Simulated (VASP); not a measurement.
# LaO3 (ReO3 type) (Pm-3m) in VASP: further runs

Runs on LaO3 (ReO3 type). Level: PBE. Tasks: single point.

Everything below comes from runs of VASP 6.6.1. Logs are shortened: lines on timing, memory, paths and dates and some standing lists are left out, and cuts for length are marked.

## (1) The cell of the first run

The structure is cubic, space group Pm-3m (No. 221). The conventional cell has a = 4.491 Å, b = 4.491 Å, c = 4.491 Å, α = 90.00°, β = 90.00°, γ = 90.00°. Within 3.0 Å of La (site symmetry m-3m) lie 6 O at 2.25 Å. Within 3.0 Å of O (site symmetry 4/mmm) lie 2 La at 2.25 Å.

## (2) Single point, PBE

Contents of INCAR:

```
SYSTEM = LaO3
PREC = Accurate ; ENCUT = 520
EDIFF = 1E-7 ; ISMEAR = -1
SIGMA = 0.06122561905347299 ; LREAL = .FALSE.
LASPH = .TRUE. ; NELM = 60
ALGO = Normal ; ISIF = 2
LWAVE = .FALSE. ; LCHARG = .TRUE.
GGA = PE ; LELF = .TRUE.
LVHAR = .TRUE. ; NBANDS = 22
```

Contents of KPOINTS:

```
Automatic mesh
0
G
  12 12 12
  0 0 0
```

Contents of POSCAR:

```
LaO3
1.0
    4.4912268492      0.0000000000      0.0000000000
    0.0000000000      4.4912268492      0.0000000000
    0.0000000000      0.0000000000      4.4912268492
La O
1 3
Direct
    0.0000000000      0.0000000000      0.0000000000
    0.5000000000      0.0000000000      0.0000000000
    0.0000000000      0.5000000000      0.0000000000
    0.0000000000      0.0000000000      0.5000000000
```

Potentials or basis: VASP PAW PBE potentials, release 64 (La, O).

Run with:

```sh
cat potpaw_PBE.64/La/POTCAR potpaw_PBE.64/O/POTCAR > POTCAR
mpirun -np 1 vasp_std > vasp.out
```

OUTCAR:

```text
SYSTEM = LaO3
   PREC = Accurate
   ENCUT = 520
   EDIFF = 1E-7
   ISMEAR = -1
   LREAL = .FALSE.
   LASPH = .TRUE.
   NELM = 60
   ISIF = 2
   GGA = PE

 ion  position               nearest neighbor table
   1  0.000  0.000  0.000-   2 2.25   3 2.25   4 2.25   4 2.25   3 2.25   2 2.25
   2  0.500  0.000  0.000-   1 2.25   1 2.25
   3  0.000  0.500  0.000-   1 2.25   1 2.25
   4  0.000  0.000  0.500-   1 2.25   1 2.25

  LATTYP: Found a simple cubic cell.
 ALAT       =     4.4912268492

  Lattice vectors:

 A1 = (   4.4912268492,   0.0000000000,   0.0000000000)
 A2 = (   0.0000000000,   4.4912268492,   0.0000000000)
 A3 = (   0.0000000000,   0.0000000000,   4.4912268492)

Analysis of symmetry for initial positions (statically):
=====================================================================
 Subroutine PRICEL returns:
 Original cell was already a primitive cell.

 Routine SETGRP: Setting up the symmetry group for a
 simple cubic supercell.

 Subroutine GETGRP returns: Found 48 space group operations
 (whereof 48 operations were pure point group operations)
 out of a pool of 48 trial point group operations.

The static configuration has the point symmetry O_h .

Analysis of symmetry for dynamics (positions and initial velocities):
=====================================================================
 Subroutine PRICEL returns:
 Original cell was already a primitive cell.

 Routine SETGRP: Setting up the symmetry group for a
 simple cubic supercell.

 Subroutine GETGRP returns: Found 48 space group operations
 (whereof 48 operations were pure point group operations)
 out of a pool of 48 trial point group operations.

The dynamic configuration has the point symmetry O_h .

 Subroutine INISYM returns: Found 48 space group operations
 (whereof 48 operations are pure point group operations),
 and found     1 'primitive' translations

----------------------------------------------------------------------------------------

                                     Primitive cell

  volume of cell :      90.5931

  direct lattice vectors                    reciprocal lattice vectors
     4.491226849  0.000000000  0.000000000     0.222656311  0.000000000  0.000000000
     0.000000000  4.491226849  0.000000000     0.000000000  0.222656311  0.000000000
[... 81 lines left out ...]
   ISTART =      0    job   : 0-new  1-cont  2-samecut
   ICHARG =      2    charge: 1-file 2-atom 10-const
   ISPIN  =      1    spin polarized calculation?
   LNONCOLLINEAR =      F non collinear calculations
   LSORBIT =      F    spin-orbit coupling
   LASPH  =      T    aspherical Exc in radial PAW
   ENCUT  =  520.0 eV  38.22 Ry    6.18 a.u.   8.35  8.35  8.35*2*pi/ulx,y,z
   NELM   =     60;   NELMIN=  2; NELMDL= -5     # of ELM steps
   EDIFF  = 0.1E-06   stopping-criterion for ELM
   LREAL  =      F    real-space projection
   EDIFFG = 0.1E-05   stopping-criterion for IOM
   NSW    =      0    number of steps for IOM
   IBRION =     -1    ionic relax: 0-MD 1-quasi-New 2-CG
   NFREE  =      0    steps in history (QN), initial steepest desc. (CG)
   ISIF   =      2    stress and relaxation
   ISYM   =      2    0-nonsym 1-usesym 2-fastsym
   POTIM  = 0.5000    time-step for ionic-motion
   TEBEG  =    0.0;   TEEND  =   0.0 temperature during run
   PSTRESS=    0.0 pullay stress
   NELECT =      29.0000    total number of electrons
   NUPDOWN=      -1.0000    fix difference up-down
   EMIN   =  10.00;   EMAX   =-10.00  energy-range for DOS
   EFERMI =   0.00;   METHOD = LEGACY
   ISMEAR =    -1;   SIGMA  =   0.06  broadening in eV -4-tet -1-fermi 0-gaus
   EFERMI_NEDOS =   21; number of points for ismear=-14 and -15
   IALGO  =     38    algorithm
   IMIX   =      4    mixing-type and parameters
     AMIX     =   0.40;   BMIX     =  1.00
     AMIX_MAG =   1.60;   BMIX_MAG =  1.00
  volume/ion in A,a.u.               =      22.65       152.84
  Fermi-wavevector in a.u.,A,eV,Ry     =   1.119891  2.116288 17.063833  1.254156
  Thomas-Fermi vector in A             =   2.256534
   LORBIT       =      0    0 simple, 1 ext, 2 COOP (PROOUT), +10 PAW based schemes
   GGA     = PE    functional components
   LHFCALC =     F    Hartree Fock is set to
   AEXX    =    0.0000 exact exchange contribution
   IVDW    =     0    specifies the selected vdW correction
   LEPSILON=     F    determine dielectric tensor
   LRPA    =     F    only Hartree local field effects (RPA)
 non-spin polarized calculation
  energy-cutoff  :      520.00
  volume of cell :       90.59
 maximum number of plane-waves:      2477
 NGX is ok and might be reduce to    36
   NGX = 17   NGY = 17   NGZ = 17

 number of electron      28.9999996 magnetization

 Free energy of the ion-electron system (eV)
  ---------------------------------------------------
  ext. energy  EPLUGINS =         0.00000000
  ---------------------------------------------------
  free energy    TOTEN  =       -23.76267627 eV

  energy without entropy =      -23.65462779  energy(sigma->0) =      -23.70865203

 E-fermi :  -1.0521     XC(G=0):  -7.5856

 val. band max:       -1.0575760208   @ k =   0.2500   0.2500   0.1667
 cond. band min:      -1.0477596125   @ k =   0.2500   0.1667   0.0833
 fundamental gap:      0.0098164083
 Fermi energy:        -1.0521309309

 k-point     1 :       0.0000    0.0000    0.0000
  band No.  band energies     occupation
      1     -29.8738      2.00000
      2     -16.8608      2.00000
      3     -16.8608      2.00000
      4     -16.3463      2.00000
      5     -14.2168      2.00000
      6     -14.2168      2.00000
[... 589 lines left out ...]
     21       5.7363      0.00000
     22       5.7812      0.00000

 [... further k-points ...]
[... 5 lines left out ...]
  --------------------------------------------------------------------------------------
  -------------------------------------------------------------------------------------
  Total        0.1530374      0.1530374      0.1530374     -0.0000000      0.0000000     -0.0000000
  in kB        2.7065328      2.7065328      2.7065328     -0.0000000      0.0000000     -0.0000000
  external PRESSURE =       2.7065328 kB  Pullay stress =       0.0000000 kB

 VOLUME and BASIS-vectors are now :
 -----------------------------------------------------------------------------
  energy-cutoff  :      520.00
  volume of cell :       90.59
      direct lattice vectors                 reciprocal lattice vectors
     4.491226849  0.000000000  0.000000000     0.222656311  0.000000000  0.000000000
     0.000000000  4.491226849  0.000000000     0.000000000  0.222656311  0.000000000
     0.000000000  0.000000000  4.491226849     0.000000000  0.000000000  0.222656311

 POSITION                                       TOTAL-FORCE (eV/Angst)
 -----------------------------------------------------------------------------------
      0.00000      0.00000      0.00000         0.000000      0.000000      0.000000
      2.24561      0.00000      0.00000         0.000000      0.000000      0.000000
      0.00000      2.24561      0.00000         0.000000      0.000000      0.000000
      0.00000      0.00000      2.24561         0.000000      0.000000      0.000000
 -----------------------------------------------------------------------------------
    total drift:                                0.000000      0.000000     -0.000000

  FREE ENERGIE OF THE ION-ELECTRON SYSTEM (eV)
  ---------------------------------------------------
  free  energy   TOTEN  =       -23.7626762705 eV

  energy  without entropy=      -23.6546277888  energy(sigma->0) =      -23.70865203
```

stdout:

```text
POSCAR found type information on POSCAR LaO
 POSCAR found :  2 types and       4 ions
 scaLAPACK will be used
 LDA part: xc-table for (Slater+PW92), standard interpolation
 POSCAR, INCAR and KPOINTS ok, starting setup
 FFT: planning ... GRIDC
 FFT: planning ... GRID_SOFT
 FFT: planning ... GRID
 WAVECAR not read
 entering main loop
```

Run time: 83 s. Hardware: 1 thread of Intel Xeon 6975P-C (Granite Rapids), shared host; peak memory 0.32 GiB.

What came out:

```
Free energy            : -23.7627 eV
Pressure               : 0.3 GPa
Band gap on the k mesh : zero (an odd number of electrons rules out a gap without spin polarisation)
```

Caveat: spin-orbit coupling is left out, which moves the levels of the heavy elements; an odd number of electrons without spin polarisation forces a metal; a magnetic or distorted state may lie lower.

## (3) Single point, PBE

This run uses another cell than the first one, of 23.10 Å³/atom.

Contents of INCAR:

```
SYSTEM = LaO3
PREC     = Accurate       ! precision mode
ENCUT    = 520            ! plane-wave cutoff, eV
EDIFF    = 1E-6           ! SCF threshold, eV
ISMEAR   = -1             ! smearing method
SIGMA    = 0.06122561905347299 ! smearing width, eV
LREAL    = .FALSE.        ! projectors in reciprocal space
LASPH    = .TRUE.         ! aspherical terms in the spheres
NELM     = 100            ! most SCF steps
ALGO     = Normal         ! electronic algorithm
ISIF     = 2              ! what is computed and relaxed
LWAVE    = .FALSE.        ! write WAVECAR
LCHARG   = .FALSE.        ! write CHGCAR
GGA      = PE             ! functional
NBANDS   = 22             ! bands
```

Contents of KPOINTS:

```
regular mesh
0
G
  12 12 12
  0 0 0
```

Contents of POSCAR:

```
LaO3
1.0
    4.5209709402      0.0000000000      0.0000000000
    0.0000000000      4.5209709402      0.0000000000
    0.0000000000      0.0000000000      4.5209709402
La O
1 3
Direct
    0.0000000000      0.0000000000      0.0000000000
    0.5000000000      0.0000000000      0.0000000000
    0.0000000000      0.5000000000      0.0000000000
    0.0000000000      0.0000000000      0.5000000000
```

Potentials or basis: VASP PAW PBE potentials, release 64 (La, O).

Run with:

```sh
cat potpaw_PBE.64/La/POTCAR potpaw_PBE.64/O/POTCAR > POTCAR
mpirun -np 1 vasp_std > vasp.out
```

It took 69 s on 1 thread of Intel Xeon 6975P-C (Granite Rapids), shared host; peak memory 0.33 GiB.

Results (log left out):

| Property | Result |
| --- | --- |
| Free energy | -23.7642 eV |
| Pressure | -0.2 GPa |
| Band gap on the k mesh | zero (an odd number of electrons rules out a gap without spin polarisation) |

Levels at points of the mesh, in eV from the Fermi level:
| k point | band 10 | band 11 | band 12 | band 13 | band 14 | band 15 | band 16 | band 17 | band 18 | band 19 |
| --- | --- | --- | --- | --- | --- | --- | --- | --- | --- | --- |
| (0.00, 0.00, 0.00) | -0.63 | -0.44 | -0.44 | -0.44 | 0.58 | 0.58 | 0.58 | 6.38 | 6.57 | 6.71 |
| (0.50, 0.00, 0.00) | -0.86 | -0.64 | -0.54 | -0.53 | -0.53 | 0.49 | 0.49 | 6.36 | 6.49 | 6.49 |
| (0.50, 0.50, 0.00) | -1.88 | -0.84 | -0.84 | -0.57 | -0.57 | 0.20 | 0.39 | 6.31 | 6.34 | 6.38 |
| (0.50, 0.50, 0.50) | -1.84 | -1.84 | -1.84 | -1.33 | 0.21 | 0.21 | 0.21 | 6.20 | 6.31 | 6.31 |

Caveat: spin-orbit coupling is left out, which moves the levels of the heavy elements; an odd number of electrons without spin polarisation forces a metal; a magnetic or distorted state may lie lower.

## (4) Single point, PBE

This run uses another cell than the first one, of 23.55 Å³/atom.

Contents of INCAR:

```
PREC = Accurate ; ENCUT = 520
EDIFF = 1E-6 ; ISMEAR = -1
SIGMA = 0.06122561905347299 ; LREAL = False
LASPH = True ; NELM = 60
ALGO = Normal ; ISIF = 2
LWAVE = False ; LCHARG = True
GGA = PE ; LELF = True
LVHAR = True ; NBANDS = 22
```

Contents of KPOINTS:

```
Automatic mesh
0
Gamma
  12 12 12
```

Contents of POSCAR:

```
LaO3
1.0
    4.5503287170      0.0000000000      0.0000000000
    0.0000000000      4.5503287170      0.0000000000
    0.0000000000      0.0000000000      4.5503287170
La O
1 3
Direct
    0.0000000000      0.0000000000      0.0000000000
    0.5000000000      0.0000000000      0.0000000000
    0.0000000000      0.5000000000      0.0000000000
    0.0000000000      0.0000000000      0.5000000000
```

Run with:

```sh
cat potpaw_PBE.64/La/POTCAR potpaw_PBE.64/O/POTCAR > POTCAR
mpirun -np 1 vasp_std > vasp.out
```

It took 73 s on 1 thread of Intel Xeon 6975P-C (Granite Rapids), shared host; peak memory 0.33 GiB.

It converged, with:

| Item | Value |
| --- | --- |
| Free energy | -23.7598 eV |
| Pressure | -0.8 GPa |
| Band gap on the k mesh | zero (an odd number of electrons rules out a gap without spin polarisation) |

Levels at points of the mesh, in eV from the Fermi level:
```csv
k point,band 12,band 13,band 14,band 15,band 16,band 17
"(0.00, 0.00, 0.00)",-0.41,-0.41,0.52,0.52,0.52,6.34
"(0.50, 0.00, 0.00)",-0.51,-0.50,-0.50,0.44,0.44,6.31
"(0.50, 0.50, 0.00)",-0.80,-0.54,-0.54,0.21,0.35,6.27
"(0.50, 0.50, 0.50)",-1.76,-1.33,0.21,0.21,0.21,6.17
```

Caveat: spin-orbit coupling is left out, which moves the levels of the heavy elements; an odd number of electrons without spin polarisation forces a metal; a magnetic or distorted state may lie lower.

## (5) The runs side by side

| cell | gap on the mesh (eV) | pressure (GPa) |
| --- | --- | --- |
| a = 4.491 Å, 4 atoms | none | 0.3 |
| a = 4.521 Å, 4 atoms | none | -0.2 |
| a = 4.550 Å, 4 atoms | none | -0.8 |

Alike in all rows: task single point; level PBE; potentials or basis VASP PAW PBE potentials, release 64 (La, O); no spin polarisation; k mesh 12 × 12 × 12; cutoff (eV) 520; smearing fermi-dirac 0.0612256 eV.

Caveats: spin-orbit coupling is left out, which moves the levels of the heavy elements; an odd number of electrons without spin polarisation forces a metal; a magnetic or distorted state may lie lower.

Absolute energies hang on the potentials; compare differences alone.
